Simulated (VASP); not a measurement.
Input of a VASP 6.6.1 run:

Contents of INCAR:

```
SYSTEM = TaTl6
PREC = Accurate
ENCUT = 520
EDIFF = 1E-7
ISMEAR = 0
SIGMA = 0.1
LREAL = .False.
LASPH = .True.
NELM = 100
ALGO = Fast
ISIF = 2
LWAVE = .False.
LCHARG = .False.
GGA = PE
NBANDS = 54
```

Contents of KPOINTS:

```
Automatic mesh
0
Gamma
  6 6 6
  0 0 0
```

Contents of POSCAR:

```
TaTl6
1.0
   -4.1977650406      4.1977650406      4.1977650406
    4.1977650406     -4.1977650406      4.1977650406
    4.1977650406      4.1977650406     -4.1977650406
Ta Tl
1 6
Direct
    0.0000000000      0.0000000000      0.0000000000
    0.6732129772      0.6732129772      0.0000000000
    0.3267870228      0.3267870228      0.0000000000
    0.0000000000      0.3267870228      0.3267870228
    0.0000000000      0.6732129772      0.6732129772
    0.6732129772      0.0000000000      0.6732129772
    0.3267870228      0.0000000000      0.3267870228
```

Potentials or basis: VASP PAW PBE potentials, release 64 (Ta_pv, Tl_d).

Command:

```sh
$ cat potpaw_PBE.64/Ta_pv/POTCAR potpaw_PBE.64/Tl_d/POTCAR > POTCAR
$ mpirun -np 1 vasp_std > vasp.out
```

Task: Predict the pressure.

Result: -0.1 GPa.

Task: Estimate the band gap on the k mesh.

Result: Zero (an odd number of electrons rules out a gap without spin polarisation).

Forces on the atoms (eV/Å):
```
Ta   0.000  0.000  0.000
Tl   0.000  0.000  0.006
Tl   0.000  0.000 -0.006
Tl  -0.006  0.000  0.000
Tl   0.006  0.000  0.000
Tl   0.000  0.006  0.000
Tl   0.000 -0.006  0.000
```

Caveat: spin-orbit coupling is left out, which moves the levels of the heavy elements.

Run time: the PBE single point behind this (7 atoms in its input) needed 4.3 min of wall time on one MPI rank of AMD EPYC 9R14 (Zen 4). The host was shared with other jobs, which can slow a run.
